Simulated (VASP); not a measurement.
# HfS2 in VASP: further runs

HfS2 is run at these levels: PBE; tasks: single point.

Everything below comes from runs of VASP 6.6.1. Logs are shortened: lines on timing, memory, paths and dates and some standing lists are left out, and cuts for length are marked.

## Step 1: The cell of the first run

The cell holds a slab with vacuum, 3 atoms: a = 3.640 Å, b = 3.640 Å, c = 17.859 Å, α = 90.00°, β = 90.00°, γ = 120.00°.

## Step 2: Single point, PBE

INCAR

```
PREC     = Accurate       # precision mode
ENCUT    = 400            # plane-wave cutoff, eV
EDIFF    = 1E-6           # SCF threshold, eV
ISMEAR   = 0              # smearing method
SIGMA    = 0.02           # smearing width, eV
LREAL    = False          # projectors in reciprocal space
LASPH    = True           # aspherical terms in the spheres
NELM     = 120            # most SCF steps
ALGO     = Normal         # electronic algorithm
ISIF     = 2              # what is computed and relaxed
LWAVE    = False          # write WAVECAR
LCHARG   = True           # write CHGCAR
GGA      = PE             # functional
LELF     = True           # ELF
LVHAR    = True         
NBANDS   = 18             # bands
GGA_COMPAT= False        
NELMDL   = -8
```

KPOINTS

```
regular mesh
0
Gamma
  10 10 1
```

POSCAR

```
HfS2
1.0
    3.6396641800      0.0000000000      0.0000000000
   -1.8198320900      3.1520416411      0.0000000000
    0.0000000000      0.0000000000     17.8588062143
Hf S
1 2
Direct
    0.0000000000      0.0000000000      0.5000000000
    0.3333333300      0.6666666700      0.5800391200
    0.6666666700      0.3333333300      0.4199608800
```

Potentials or basis: VASP PAW PBE potentials, release 64 (Hf_pv, S).

Launch:

```
> cat potpaw_PBE.64/Hf_pv/POTCAR potpaw_PBE.64/S/POTCAR > POTCAR
> mpirun -np 1 vasp_std > vasp.out
```

OUTCAR:

```text
PREC = Accurate
   ENCUT = 400
   EDIFF = 1E-6
   ISMEAR = 0
   LREAL = False
   LASPH = True
   NELM = 120
   ISIF = 2
   GGA = PE
   NELMDL = -8

 ion  position               nearest neighbor table
   1  0.000  0.000  0.500-   2 2.54   3 2.54   2 2.54   3 2.54   3 2.54   2 2.54
   2  0.333  0.667  0.580-   1 2.54   1 2.54   1 2.54
   3  0.667  0.333  0.420-   1 2.54   1 2.54   1 2.54

  LATTYP: Found a hexagonal cell.
 ALAT       =     3.6396641800
 C/A-ratio  =     4.9067181287

  Lattice vectors:

 A1 = (   3.6396641800,   0.0000000000,   0.0000000000)
 A2 = (  -1.8198320900,   3.1520416411,   0.0000000000)
 A3 = (   0.0000000000,   0.0000000000,  17.8588062143)

Analysis of symmetry for initial positions (statically):
=====================================================================
 Subroutine PRICEL returns:
 Original cell was already a primitive cell.

 Routine SETGRP: Setting up the symmetry group for a
 hexagonal supercell.

 Subroutine GETGRP returns: Found 12 space group operations
 (whereof 12 operations were pure point group operations)
 out of a pool of 24 trial point group operations.

The static configuration has the point symmetry D_3d.

Analysis of symmetry for dynamics (positions and initial velocities):
=====================================================================
 Subroutine PRICEL returns:
 Original cell was already a primitive cell.

 Routine SETGRP: Setting up the symmetry group for a
 hexagonal supercell.

 Subroutine GETGRP returns: Found 12 space group operations
 (whereof 12 operations were pure point group operations)
 out of a pool of 24 trial point group operations.

The dynamic configuration has the point symmetry D_3d.

 Subroutine INISYM returns: Found 12 space group operations
 (whereof 12 operations are pure point group operations),
 and found     1 'primitive' translations

----------------------------------------------------------------------------------------

                                     Primitive cell

  volume of cell :     204.8829

  direct lattice vectors                    reciprocal lattice vectors
     3.639664180  0.000000000  0.000000000     0.274750623  0.158627346  0.000000000
    -1.819832090  3.152041641  0.000000000     0.000000000  0.317254692  0.000000000
     0.000000000  0.000000000 17.858806214     0.000000000  0.000000000  0.055994784

  length of vectors
     3.639664180  3.639664180 17.858806214     0.317254692  0.317254692  0.055994784

  position of ions in fractional coordinates (direct lattice)
     0.000000000  0.000000000  0.500000000
     0.333333330  0.666666670  0.580039120
     0.666666670  0.333333330  0.419960880

  ion indices of the primitive-cell ions
   primitive index   ion index
                 1           1
                 2           2
                 3           3

----------------------------------------------------------------------------------------

 KPOINTS: regular mesh

Automatic generation of k-mesh.
 Grid dimensions read from file:
 generate k-points for:   10   10    1

 Generating k-lattice:

  Cartesian coordinates                     Fractional coordinates (reciprocal lattice)
     0.027475062  0.015862735  0.000000000     0.100000000 -0.000000000  0.000000000
     0.000000000  0.031725469  0.000000000     0.000000000  0.100000000  0.000000000
     0.000000000  0.000000000  0.055994784     0.000000000  0.000000000  1.000000000

  Length of vectors
     0.031725469  0.031725469  0.055994784

  Shift w.r.t. Gamma in fractional coordinates (k-lattice)
     0.000000000  0.000000000  0.000000000

 Subroutine IBZKPT returns following result:
 ===========================================

 Found     14 irreducible k-points:

 Following reciprocal coordinates:
            Coordinates               Weight
  0.000000  0.000000  0.000000      1.000000
  0.100000  0.000000  0.000000      6.000000
  0.200000  0.000000  0.000000      6.000000
  0.300000  0.000000  0.000000      6.000000
  0.400000  0.000000  0.000000      6.000000
  0.500000  0.000000  0.000000      3.000000
  0.100000  0.100000  0.000000      6.000000
  0.200000  0.100000  0.000000     12.000000
  0.300000  0.100000  0.000000     12.000000
  0.400000  0.100000  0.000000     12.000000
  0.200000  0.200000  0.000000      6.000000
  0.300000  0.200000  0.000000     12.000000
  0.400000  0.200000  0.000000      6.000000
  0.300000  0.300000  0.000000      6.000000
   k-points           NKPTS =     14   k-points in BZ     NKDIM =     14   number of bands    NBANDS=     18
   number of dos      NEDOS =    301   number of ions     NIONS =      3
   total plane-waves  NPLWV =  69120
   dimension x,y,z NGX =    24 NGY =   24 NGZ =  120
   dimension x,y,z NGXF=    48 NGYF=   48 NGZF=  240
   ions per type =               1   2
   NGX,Y,Z   is equivalent  to a cutoff of  10.96, 10.96, 11.17 a.u.
   NGXF,Y,Z  is equivalent  to a cutoff of  21.92, 21.92, 22.34 a.u.
 SYSTEM =  unknown system
   PREC   = accura    normal or accurate (medium, high low for compatibility)
   ISTART =      0    job   : 0-new  1-cont  2-samecut
   ICHARG =      2    charge: 1-file 2-atom 10-const
   ISPIN  =      1    spin polarized calculation?
   LNONCOLLINEAR =      F non collinear calculations
   LSORBIT =      F    spin-orbit coupling
   LASPH  =      T    aspherical Exc in radial PAW
   ENCUT  =  400.0 eV  29.40 Ry    5.42 a.u.   5.94  5.94 29.12*2*pi/ulx,y,z
   NELM   =    120;   NELMIN=  2; NELMDL= -8     # of ELM steps
   EDIFF  = 0.1E-05   stopping-criterion for ELM
   LREAL  =      F    real-space projection
[... 7 lines left out ...]
   TEBEG  =    0.0;   TEEND  =   0.0 temperature during run
   PSTRESS=    0.0 pullay stress
   NELECT =      22.0000    total number of electrons
   NUPDOWN=      -1.0000    fix difference up-down
   EMIN   =  10.00;   EMAX   =-10.00  energy-range for DOS
   EFERMI =   0.00;   METHOD = LEGACY
   ISMEAR =     0;   SIGMA  =   0.02  broadening in eV -4-tet -1-fermi 0-gaus
   EFERMI_NEDOS =   21; number of points for ismear=-14 and -15
   IALGO  =     38    algorithm
   IMIX   =      4    mixing-type and parameters
     AMIX     =   0.40;   BMIX     =  1.00
     AMIX_MAG =   1.60;   BMIX_MAG =  1.00
  volume/ion in A,a.u.               =      68.29       460.87
  Fermi-wavevector in a.u.,A,eV,Ry     =   0.778121  1.470436  8.237952  0.605472
  Thomas-Fermi vector in A             =   1.880951
   LORBIT       =      0    0 simple, 1 ext, 2 COOP (PROOUT), +10 PAW based schemes
   GGA     = PE    functional components
   LHFCALC =     F    Hartree Fock is set to
   AEXX    =    0.0000 exact exchange contribution
   IVDW    =     0    specifies the selected vdW correction
   LEPSILON=     F    determine dielectric tensor
   LRPA    =     F    only Hartree local field effects (RPA)
 non-spin polarized calculation
 Gauss-broadening in eV      SIGMA  =   0.02
  energy-cutoff  :      400.00
  volume of cell :      204.88
 maximum number of plane-waves:      3752
 NGX is ok and might be reduce to    24

 number of electron      21.9999999 magnetization

 Free energy of the ion-electron system (eV)
  ---------------------------------------------------
  ext. energy  EPLUGINS =         0.00000000
  ---------------------------------------------------
  free energy    TOTEN  =       -22.91908425 eV

  energy without entropy =      -22.91908425  energy(sigma->0) =      -22.91908425

 E-fermi :  -3.1488     XC(G=0):  -3.6759

 val. band max:       -3.2817043608   @ k =   0.0000   0.0000   0.0000
 cond. band min:      -1.9356054838   @ k =   0.5000   0.0000   0.0000
 fundamental gap:      1.3460988770
 Fermi energy:        -3.1488125242

 k-point     1 :       0.0000    0.0000    0.0000
  band No.  band energies     occupation
      1     -33.9038      2.00000
      2     -33.7889      2.00000
      3     -33.7889      2.00000
      4     -16.0950      2.00000
      5     -14.6603      2.00000
      6      -7.2979      2.00000
[... 10 lines left out ...]
     17       2.5569      0.00000
     18       2.7483      0.00000

 k-point     2 :       0.1000    0.0000    0.0000
  band No.  band energies     occupation
      1     -33.9003      2.00000
      2     -33.8072      2.00000
      3     -33.7930      2.00000
      4     -15.9800      2.00000
      5     -14.6706      2.00000
      6      -7.1739      2.00000
[... 10 lines left out ...]
     17       2.4894      0.00000
     18       3.0096      0.00000

 k-point     3 :       0.2000    0.0000    0.0000
  band No.  band energies     occupation
      1     -33.8912      2.00000
      2     -33.8547      2.00000
      3     -33.8038      2.00000
      4     -15.6667      2.00000
      5     -14.6952      2.00000
      6      -6.8809      2.00000
[... 10 lines left out ...]
     17       3.1196      0.00000
     18       3.5667      0.00000

 k-point     4 :       0.3000    0.0000    0.0000
  band No.  band energies     occupation
      1     -33.9133      2.00000
      2     -33.8792      2.00000
      3     -33.8170      2.00000
      4     -15.2645      2.00000
      5     -14.7013      2.00000
      6      -7.0589      2.00000
[... 165 lines left out ...]
      4     -14.8086      2.00000
      5     -14.6540      2.00000
      6      -7.3526      2.00000
[... 10 lines left out ...]
     17       4.3188      0.00000
     18       4.8797      0.00000

 k-point    13 :       0.4000    0.2000    0.0000
  band No.  band energies     occupation
      1     -33.9540      2.00000
      2     -33.8730      2.00000
      3     -33.8639      2.00000
      4     -14.7927      2.00000
      5     -14.5436      2.00000
      6      -7.5452      2.00000
[... 10 lines left out ...]
     17       4.5256      0.00000
     18       4.5433      0.00000

 k-point    14 :       0.3000    0.3000    0.0000
  band No.  band energies     occupation
      1     -33.9350      2.00000
      2     -33.8989      2.00000
      3     -33.8629      2.00000
      4     -14.6738      2.00000
      5     -14.6213      2.00000
      6      -7.1628      2.00000
[... 10 lines left out ...]
     17       4.7651      0.00000
     18       5.3823      0.00000

------------------------ aborting loop because EDIFF is reached ----------------------------------------

  FORCE on cell =-STRESS in cart. coord.  units (eV):
  Direction    XX          YY          ZZ          XY          YZ          ZX
  --------------------------------------------------------------------------------------
  -------------------------------------------------------------------------------------
  Total        0.4127800      0.4127800      0.5566034      0.0000000      0.0000000      0.0000000
  in kB        3.2279261      3.2279261      4.3526203      0.0000000      0.0000000      0.0000000
  external PRESSURE =       3.6028242 kB  Pullay stress =       0.0000000 kB

 VOLUME and BASIS-vectors are now :
 -----------------------------------------------------------------------------
  energy-cutoff  :      400.00
  volume of cell :      204.88
      direct lattice vectors                 reciprocal lattice vectors
     3.639664180  0.000000000  0.000000000     0.274750623  0.158627346  0.000000000
    -1.819832090  3.152041641  0.000000000     0.000000000  0.317254692  0.000000000
     0.000000000  0.000000000 17.858806214     0.000000000  0.000000000  0.055994784

 POSITION                                       TOTAL-FORCE (eV/Angst)
 -----------------------------------------------------------------------------------
      0.00000      0.00000      8.92940         0.000000      0.000000      0.000000
     -0.00000      2.10136     10.35881        -0.000000      0.000000      0.203434
      1.81983      1.05068      7.50000         0.000000      0.000000     -0.203434
 -----------------------------------------------------------------------------------
    total drift:                                0.000000     -0.000000      0.000000

  FREE ENERGIE OF THE ION-ELECTRON SYSTEM (eV)
  ---------------------------------------------------
  free  energy   TOTEN  =       -22.9190842507 eV

  energy  without entropy=      -22.9190842507  energy(sigma->0) =      -22.91908425
```

Run time: 64 s. Hardware: 1 thread of Intel Xeon (Emerald Rapids), shared host; peak memory 0.24 GiB.

What came out:

```yaml
Free_energy: -22.9191 eV
Largest_force: 0.203 eV/Å
Band_gap_on_the_k_mesh: 1.35 eV (least direct gap 2.09 eV)
```

Forces on the atoms (eV/Å):
```
Hf   0.000  0.000  0.000
S    0.000  0.000  0.203
S    0.000  0.000 -0.203
```

Caveat: there is no dipole correction, which matters where the two faces differ; spin-orbit coupling is left out, which moves the levels of the heavy elements.

## Step 3: Single point, PBE

INCAR

```
ALGO = Normal
EDIFF = 1E-6
ENCUT = 400
GGA = PE
GGA_COMPAT = F
ISIF = 2
ISMEAR = 0
LASPH = T
LCHARG = F
LREAL = F
LWAVE = F
NBANDS = 18
NELM = 120
NELMDL = -8
PREC = Accurate
SIGMA = 0.02
```

KPOINTS

```
k-points
0
Gamma
  10 10 1
```

Changes to POSCAR since step 2:

```diff
@@ -10,2 +10,2 @@
     0.3333333300      0.6666666700      0.5800391200
-    0.6666666700      0.3333333300      0.4199608800
+    0.6666666700      0.3333333300      0.4194009322
```

Potentials or basis: VASP PAW PBE potentials, release 64 (Hf_pv, S).

Launch:

```
> cat potpaw_PBE.64/Hf_pv/POTCAR potpaw_PBE.64/S/POTCAR > POTCAR
> mpirun -np 1 vasp_std > vasp.out
```

OUTCAR:

```text
EDIFF = 1E-6
   ENCUT = 400
   GGA = PE
   ISIF = 2
   ISMEAR = 0
   LASPH = T
   LREAL = F
   NELM = 120
   NELMDL = -8
   PREC = Accurate

 ion  position               nearest neighbor table
   1  0.000  0.000  0.500-   2 2.54   2 2.54   2 2.54   3 2.55   3 2.55   3 2.55
   2  0.333  0.667  0.580-   1 2.54   1 2.54   1 2.54
   3  0.667  0.333  0.419-   1 2.55   1 2.55   1 2.55

  LATTYP: Found a hexagonal cell.
[... 475 lines left out ...]

------------------------ aborting loop because EDIFF is reached ----------------------------------------

  FORCE on cell =-STRESS in cart. coord.  units (eV):
  Direction    XX          YY          ZZ          XY          YZ          ZX
  --------------------------------------------------------------------------------------
  -------------------------------------------------------------------------------------
  Total        0.3110529      0.3110529      0.3862804      0.0000000     -0.0000000      0.0000000
  in kB        2.4324235      2.4324235      3.0207000      0.0000000     -0.0000000      0.0000000
  external PRESSURE =       2.6285157 kB  Pullay stress =       0.0000000 kB

 VOLUME and BASIS-vectors are now :
 -----------------------------------------------------------------------------
  energy-cutoff  :      400.00
  volume of cell :      204.88
      direct lattice vectors                 reciprocal lattice vectors
     3.639664180  0.000000000  0.000000000     0.274750623  0.158627346  0.000000000
    -1.819832090  3.152041641  0.000000000     0.000000000  0.317254692  0.000000000
     0.000000000  0.000000000 17.858806214     0.000000000  0.000000000  0.055994784

 POSITION                                       TOTAL-FORCE (eV/Angst)
 -----------------------------------------------------------------------------------
      0.00000      0.00000      8.92940         0.000000      0.000000     -0.086218
     -0.00000      2.10136     10.35881        -0.000000     -0.000000      0.186634
      1.81983      1.05068      7.49000         0.000000     -0.000000     -0.100416
 -----------------------------------------------------------------------------------
    total drift:                               -0.000000      0.000000     -0.000036

  FREE ENERGIE OF THE ION-ELECTRON SYSTEM (eV)
  ---------------------------------------------------
  free  energy   TOTEN  =       -22.9205973423 eV

  energy  without entropy=      -22.9205973423  energy(sigma->0) =      -22.92059734
```

Wall time 42 s (1 thread of Intel Xeon (Emerald Rapids), shared host); peak memory 0.23 GiB.

What came out:

```
Free energy            : -22.9206 eV
Largest force          : 0.187 eV/Å
Band gap on the k mesh : 1.33 eV (least direct gap 2.09 eV)
```

Forces in eV/Å, atoms in the order of the input:
```
Hf   0.000  0.000 -0.086
S    0.000  0.000  0.187
S    0.000  0.000 -0.100
```

Levels at points of the mesh, in eV from the valence-band top:
```tsv
k point	band 9	band 10	band 11	band 12	band 13	band 14
(0.00, 0.00, 0.00)	-0.84	0.00	0.00	2.09	2.09	2.87
(0.50, 0.00, 0.00)	-2.24	-1.25	-1.05	1.33	4.13	4.17
```

Caveat: there is no dipole correction, which matters where the two faces differ; spin-orbit coupling is left out, which moves the levels of the heavy elements.
